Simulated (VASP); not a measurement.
# CrC5 (P6/mmm) in VASP: relaxation of cell and atoms with PBE

Aim: the relaxation of cell and atoms of CrC5 with PBE.

Everything below comes from runs of VASP 6.6.1. Logs are shortened: lines on timing, memory, paths and dates and some standing lists are left out, and cuts for length are marked.

### Step 1. The cell of the first run

The structure is hexagonal, space group P6/mmm (No. 191). The conventional cell has a = 4.866 Å, b = 4.866 Å, c = 3.837 Å, α = 90.00°, β = 90.00°, γ = 120.00°. Cr (site symmetry 6/mmm) has 18 C at 2.81 to 3.10 Å and 2 Cr at 3.84 Å within 3.9 Å. C (site symmetry -6m2) has 9 C at 2.38 to 2.81 Å and 3 Cr at 2.81 Å within 3.1 Å. Within 3.1 Å of C (site symmetry mmm) lie 8 C at 2.38 to 2.43 Å and 4 Cr at 3.10 Å.

The cell was generated, and may not be a known phase.

### Step 2. Relaxation of cell and atoms, PBE, collinear spin, ferromagnetic start

The input, INCAR:

```
SYSTEM = CrC5
PREC = Accurate
ENCUT = 600
EDIFF = 1E-7
ISMEAR = 0
SIGMA = 0.2
LREAL = .FALSE.
LASPH = .TRUE.
NELM = 200
ALGO = Normal
ISIF = 3
LWAVE = .FALSE.
LCHARG = .FALSE.
ISPIN = 2
MAGMOM = 3 0 0 0 0 0
LORBIT = 11
LMAXMIX = 4
GGA = PE
IBRION = 2
NSW = 36
EDIFFG = -0.08
GGA_COMPAT = .FALSE.
NELMIN = 4
```

The input, KPOINTS:

```
regular mesh
0
G
  4 4 4
  0 0 0
```

The input, POSCAR:

```
CrC5
1.0
    4.8660665400      0.0000000000      0.0000000000
   -2.4330332700      4.2141372400      0.0000000000
    0.0000000000      0.0000000000      3.8368996700
Cr C
1 5
Direct
    0.0000000000      0.0000000000      0.0000000000
    0.3333333300      0.6666666700      0.0000000000
    0.6666666700      0.3333333300      0.0000000000
    0.5000000000      0.0000000000      0.5000000000
    0.0000000000      0.5000000000      0.5000000000
    0.5000000000      0.5000000000      0.5000000000
```

Potentials or basis: VASP PAW PBE potentials, release 64 (Cr_pv, C).

Run with:

```bash
$ cat potpaw_PBE.64/Cr_pv/POTCAR potpaw_PBE.64/C/POTCAR > POTCAR
$ mpirun -np 1 vasp_std > vasp.out
```

OUTCAR:

```text
SYSTEM = CrC5
   PREC = Accurate
   ENCUT = 600
   EDIFF = 1E-7
   ISMEAR = 0
   LREAL = .FALSE.
   LASPH = .TRUE.
   NELM = 200
   ISIF = 3
   ISPIN = 2
   LORBIT = 11
   GGA = PE
   IBRION = 2
   NSW = 36
   EDIFFG = -0.08
   NELMIN = 4

 ion  position               nearest neighbor table
   1  0.000  0.000  0.000-
   2  0.333  0.667  0.000-
   3  0.667  0.333  0.000-
   4  0.500  0.000  0.500-
   5  0.000  0.500  0.500-
   6  0.500  0.500  0.500-

  LATTYP: Found a hexagonal cell.
 ALAT       =     4.8660665400
 C/A-ratio  =     0.7885012748

  Lattice vectors:

 A1 = (   4.8660665400,   0.0000000000,   0.0000000000)
 A2 = (  -2.4330332700,   4.2141372400,   0.0000000000)
 A3 = (   0.0000000000,   0.0000000000,   3.8368996700)

Analysis of symmetry for initial positions (statically):
=====================================================================
 Subroutine PRICEL returns:
 Original cell was already a primitive cell.

 Routine SETGRP: Setting up the symmetry group for a
 hexagonal supercell.

 Subroutine GETGRP returns: Found 24 space group operations
 (whereof 24 operations were pure point group operations)
 out of a pool of 24 trial point group operations.

The static configuration has the point symmetry D_6h.

Analysis of symmetry for dynamics (positions and initial velocities):
=====================================================================
 Subroutine PRICEL returns:
 Original cell was already a primitive cell.

 Routine SETGRP: Setting up the symmetry group for a
 hexagonal supercell.

 Subroutine GETGRP returns: Found 24 space group operations
 (whereof 24 operations were pure point group operations)
 out of a pool of 24 trial point group operations.

The dynamic configuration has the point symmetry D_6h.

Analysis of structural, dynamic, and magnetic symmetry:
=====================================================================
 Subroutine PRICEL returns:
 Original cell was already a primitive cell.

 Routine SETGRP: Setting up the symmetry group for a
 hexagonal supercell.

 Subroutine GETGRP returns: Found 24 space group operations
 (whereof 24 operations were pure point group operations)
 out of a pool of 24 trial point group operations.

The overall configuration has the point symmetry D_6h.

 Subroutine INISYM returns: Found 24 space group operations
 (whereof 24 operations are pure point group operations),
 and found     1 'primitive' translations

----------------------------------------------------------------------------------------

                                     Primitive cell

  volume of cell :      78.6805

  direct lattice vectors                    reciprocal lattice vectors
     4.866066540  0.000000000  0.000000000     0.205504794  0.118648248  0.000000000
    -2.433033270  4.214137240  0.000000000     0.000000000  0.237296496  0.000000000
     0.000000000  0.000000000  3.836899670     0.000000000  0.000000000  0.260627091

  length of vectors
     4.866066540  4.866066540  3.836899670     0.237296496  0.237296496  0.260627091

  position of ions in fractional coordinates (direct lattice)
     0.000000000  0.000000000  0.000000000
     0.333333330  0.666666670  0.000000000
     0.666666670  0.333333330  0.000000000
     0.500000000  0.000000000  0.500000000
     0.000000000  0.500000000  0.500000000
     0.500000000  0.500000000  0.500000000

  ion indices of the primitive-cell ions
   primitive index   ion index
                 1           1
                 2           2
                 3           3
                 4           4
                 5           5
                 6           6

----------------------------------------------------------------------------------------

 KPOINTS: regular mesh

Automatic generation of k-mesh.
 Grid dimensions read from file:
 generate k-points for:    4    4    4

 Generating k-lattice:

  Cartesian coordinates                     Fractional coordinates (reciprocal lattice)
     0.051376198  0.029662062  0.000000000     0.250000000  0.000000000  0.000000000
     0.000000000  0.059324124  0.000000000     0.000000000  0.250000000  0.000000000
     0.000000000  0.000000000  0.065156773     0.000000000  0.000000000  0.250000000

  Length of vectors
     0.059324124  0.059324124  0.065156773

  Shift w.r.t. Gamma in fractional coordinates (k-lattice)
     0.000000000  0.000000000  0.000000000

 Subroutine IBZKPT returns following result:
 ===========================================

 Found     12 irreducible k-points:

 Following reciprocal coordinates:
            Coordinates               Weight
  0.000000  0.000000  0.000000      1.000000
  0.250000  0.000000  0.000000      6.000000
  0.500000  0.000000  0.000000      3.000000
  0.250000  0.250000  0.000000      6.000000
  0.000000  0.000000  0.250000      2.000000
  0.250000  0.000000  0.250000     12.000000
  0.500000  0.000000  0.250000      6.000000
  0.250000  0.250000  0.250000     12.000000
  0.000000  0.000000  0.500000      1.000000
  0.250000  0.000000  0.500000      6.000000
  0.500000  0.000000  0.500000      3.000000
  0.250000  0.250000  0.500000      6.000000
   k-points           NKPTS =     12   k-points in BZ     NKDIM =     12   number of bands    NBANDS=     22
   number of dos      NEDOS =    301   number of ions     NIONS =      6
   total plane-waves  NPLWV =  51200
   dimension x,y,z NGX =    40 NGY =   40 NGZ =   32
   dimension x,y,z NGXF=    80 NGYF=   80 NGZF=   64
   ions per type =               1   5
   NGX,Y,Z   is equivalent  to a cutoff of  13.67, 13.67, 13.87 a.u.
   NGXF,Y,Z  is equivalent  to a cutoff of  27.33, 27.33, 27.73 a.u.
 SYSTEM =  CrC5
   PREC   = accura    normal or accurate (medium, high low for compatibility)
   ISTART =      0    job   : 0-new  1-cont  2-samecut
   ICHARG =      2    charge: 1-file 2-atom 10-const
   ISPIN  =      2    spin polarized calculation?
   LNONCOLLINEAR =      F non collinear calculations
   LSORBIT =      F    spin-orbit coupling
   LASPH  =      T    aspherical Exc in radial PAW
   ENCUT  =  600.0 eV  44.10 Ry    6.64 a.u.   9.72  9.72  7.66*2*pi/ulx,y,z
   NELM   =    200;   NELMIN=  4; NELMDL= -5     # of ELM steps
   EDIFF  = 0.1E-06   stopping-criterion for ELM
   LREAL  =      F    real-space projection
   EDIFFG = -.8E-01   stopping-criterion for IOM
   NSW    =     36    number of steps for IOM
   IBRION =      2    ionic relax: 0-MD 1-quasi-New 2-CG
   NFREE  =      1    steps in history (QN), initial steepest desc. (CG)
   ISIF   =      3    stress and relaxation
   ISYM   =      2    0-nonsym 1-usesym 2-fastsym
   POTIM  = 0.5000    time-step for ionic-motion
   TEBEG  =    0.0;   TEEND  =   0.0 temperature during run
   PSTRESS=    0.0 pullay stress
   NELECT =      32.0000    total number of electrons
   NUPDOWN=      -1.0000    fix difference up-down
   EMIN   =  10.00;   EMAX   =-10.00  energy-range for DOS
   EFERMI =   0.00;   METHOD = LEGACY
   ISMEAR =     0;   SIGMA  =   0.20  broadening in eV -4-tet -1-fermi 0-gaus
   EFERMI_NEDOS =   21; number of points for ismear=-14 and -15
   IALGO  =     38    algorithm
   IMIX   =      4    mixing-type and parameters
     AMIX     =   0.40;   BMIX     =  1.00
     AMIX_MAG =   1.60;   BMIX_MAG =  1.00
  volume/ion in A,a.u.               =      13.11        88.49
  Fermi-wavevector in a.u.,A,eV,Ry     =   1.212930  2.292106 20.016883  1.471199
  Thomas-Fermi vector in A             =   2.348398
   LORBIT       =     11    0 simple, 1 ext, 2 COOP (PROOUT), +10 PAW based schemes
   GGA     = PE    functional components
   LHFCALC =     F    Hartree Fock is set to
   AEXX    =    0.0000 exact exchange contribution
   IVDW    =     0    specifies the selected vdW correction
   LEPSILON=     F    determine dielectric tensor
   LRPA    =     F    only Hartree local field effects (RPA)
 conjugate gradient relaxation of ions
 spin polarized calculation
 Gauss-broadening in eV      SIGMA  =   0.20
  energy-cutoff  :      600.00
  volume of cell :       78.68
 maximum number of plane-waves:      2655
 NGX is ok and might be reduce to    40

--------------------------------------- Ionic step        1  -------------------------------------------

 number of electron      32.0000000 magnetization       0.0001340

 number of electron      32.0000000 magnetization      -0.0000258

 Free energy of the ion-electron system (eV)
  ---------------------------------------------------
  ext. energy  EPLUGINS =         0.00000000
  ---------------------------------------------------
  free energy    TOTEN  =       -29.42555449 eV

  energy without entropy =      -29.27935004  energy(sigma->0) =      -29.35245227

 E-fermi :   3.2301     XC(G=0): -10.4596

 val. band max:        3.2031344258   @ k =   0.0000   0.0000   0.2500
 cond. band min:       3.2407033936   @ k =   0.2500   0.2500   0.0000
 fundamental gap:      0.0375689678
 Fermi energy:         3.2300827180
[... 718 lines left out ...]
  FREE ENERGIE OF THE ION-ELECTRON SYSTEM (eV)
  ---------------------------------------------------
  free  energy   TOTEN  =       -34.8723523057 eV

  energy  without entropy=      -34.8019747897  energy(sigma->0) =      -34.83716355

[... ionic steps 4 to 13 ...]

--------------------------------------- Ionic step       14  -------------------------------------------

 number of electron      31.9999995 magnetization       0.0000592

------------------------ aborting loop because EDIFF is reached ----------------------------------------
[... 687 lines left out ...]
--------------------------------------- Ionic step       16  -------------------------------------------

 number of electron      31.9999997 magnetization       0.0021887

 Free energy of the ion-electron system (eV)
  ---------------------------------------------------
  ext. energy  EPLUGINS =         0.00000000
  ---------------------------------------------------
  free energy    TOTEN  =       -38.37881448 eV

  energy without entropy =      -38.29859181  energy(sigma->0) =      -38.33870315

 E-fermi :  10.1864     XC(G=0): -13.3937

 val. band max:       10.1495149804   @ k =   0.5000   0.0000   0.5000
 cond. band min:      10.2253305162   @ k =   0.0000   0.0000   0.0000
 fundamental gap:      0.0758155358
 Fermi energy:        10.1864479192
[... 636 lines left out ...]
  FREE ENERGIE OF THE ION-ELECTRON SYSTEM (eV)
  ---------------------------------------------------
  free  energy   TOTEN  =       -38.3788144831 eV

  energy  without entropy=      -38.2985918148  energy(sigma->0) =      -38.33870315

 reached required accuracy - stopping structural energy minimisation

 total charge

# of ion       s       p       d       tot
------------------------------------------
    1        0.249   6.217   4.222  10.688
    2        0.858   1.439   0.000   2.296
    3        0.858   1.439   0.000   2.296
    4        0.958   1.289   0.000   2.247
    5        0.958   1.289   0.000   2.247
    6        0.958   1.289   0.000   2.247
--------------------------------------------------
tot          4.840  12.960   4.222  22.021

 magnetization (x)

# of ion       s       p       d       tot
------------------------------------------
    1        0.000  -0.000   0.003   0.003
    2        0.000  -0.000   0.000  -0.000
    3        0.000  -0.000   0.000  -0.000
    4        0.000  -0.000   0.000  -0.000
    5        0.000  -0.000   0.000  -0.000
    6        0.000  -0.000   0.000  -0.000
--------------------------------------------------
tot          0.000  -0.000   0.003   0.003
```

Wall time 26 min (1 thread of Oxide Virtual Turin-like, shared host); peak memory 0.26 GiB.

What came out:

```yaml
Free_energy: -38.3788 eV
Relaxed_volume: 7.03 Å³/atom
Relaxed_cell: a = 4.479 Å, b = 4.479 Å, c = 2.428 Å, α = 90.00°, β = 90.00°, γ = 120.00°
Space_group_after_relaxing_to_0.1_Å: P6/mmm (No. 191)
Energy_gained_by_relaxing: 1492.2 meV/atom
Ionic_steps: 16
Pressure_after_relaxing: -0.2 GPa
Band_gap_on_the_k_mesh: zero (filled and empty bands overlap)
Net_moment: 0.00 μB per cell
Valence_electrons_inside_the_program's_atomic_spheres: Cr 10.69; C 2.30, 2.25 (each value once)
```

The path:
| step | energy change (eV) | largest force (eV/Å) | pressure (GPa) | volume (Å³) |
| --- | --- | --- | --- | --- |
| 1 | 0.0000 | 0.0000 | -33.46 | 78.68 |
| 2 | -5.0644 | 0.0000 | -17.41 | 51.43 |
| 3 | -5.4468 | 0.0000 | -4.13 | 46.08 |
| 4 | -5.4627 | 0.0000 | 1.18 | 44.62 |
| 5 | -5.4621 | 0.0000 | -0.89 | 45.18 |
| 6 | -5.8112 | 0.0000 | -3.03 | 44.72 |
| 7 | -6.8541 | 0.0000 | -2.37 | 43.34 |
| 8 | -8.3861 | 0.0000 | 27.31 | 39.27 |
| 9 | -8.5731 | 0.0000 | 0.29 | 41.68 |
| 10 | -8.8985 | 0.0000 | 11.05 | 40.54 |
| 11 | -8.9083 | 0.0000 | 9.86 | 40.67 |
| 12 | -8.7962 | 0.0000 | -6.38 | 43.76 |
| 13 | -8.9328 | 0.0000 | 3.73 | 41.65 |
| 14 | -8.9342 | 0.0000 | 4.63 | 41.48 |
| 15 | -8.9325 | 0.0000 | -4.83 | 42.92 |
| 16 | -8.9533 | 0.0000 | -0.20 | 42.19 |

Final structure:
```cif
data_structure
_symmetry_space_group_name_H-M 'P 1'
_symmetry_Int_Tables_number 1
_cell_length_a 4.4792
_cell_length_b 4.4792
_cell_length_c 2.4282
_cell_angle_alpha 90.000
_cell_angle_beta 90.000
_cell_angle_gamma 120.000
_cell_volume 42.19
loop_
_atom_site_label
_atom_site_type_symbol
_atom_site_fract_x
_atom_site_fract_y
_atom_site_fract_z
_atom_site_occupancy
Cr1 Cr 0.00000 0.00000 0.00000 1
C1 C 0.33333 0.66667 0.00000 1
C2 C 0.66667 0.33333 0.00000 1
C3 C 0.50000 0.00000 0.50000 1
C4 C 0.00000 0.50000 0.50000 1
C5 C 0.50000 0.50000 0.50000 1
```

Levels at points of the mesh, in eV from the Fermi level:
Spin up:
| k point | band 14 | band 15 | band 16 | band 17 | band 18 | band 19 |
| --- | --- | --- | --- | --- | --- | --- |
| (0.00, 0.00, 0.00) | 0.73 | 0.73 | 0.80 | 0.89 | 0.89 | 1.59 |
| (0.50, 0.00, 0.00) | -1.70 | -0.49 | 0.26 | 0.67 | 1.18 | 2.99 |
| (0.00, 0.00, 0.50) | -1.08 | -1.08 | 0.50 | 0.50 | 1.06 | 1.06 |
| (0.50, 0.00, 0.50) | -1.67 | -1.40 | -0.46 | -0.46 | -0.16 | -0.04 |
Spin down:
| k point | band 13 | band 14 | band 15 | band 16 | band 17 | band 18 | band 19 | band 20 |
| --- | --- | --- | --- | --- | --- | --- | --- | --- |
| (0.00, 0.00, 0.00) | 0.04 | 0.73 | 0.73 | 0.80 | 0.90 | 0.90 | 1.59 | 2.70 |
| (0.50, 0.00, 0.00) | -2.33 | -1.70 | -0.49 | 0.26 | 0.67 | 1.18 | 2.99 | 3.44 |
| (0.00, 0.00, 0.50) | -5.53 | -1.08 | -1.08 | 0.50 | 0.50 | 1.06 | 1.06 | 1.51 |
| (0.50, 0.00, 0.50) | -2.17 | -1.67 | -1.40 | -0.46 | -0.46 | -0.16 | -0.04 | 1.47 |

Caveat: the k points lie up to 0.65 Å⁻¹ apart in the final cell, too coarse for converged energies and pressures of a metal; the volume moved by over 15 % at a fixed basis, so the end points are rough; the moments typed at the start vanished in this run.

The gap in the log of VASP goes by the Fermi energy; the results here count the filled bands.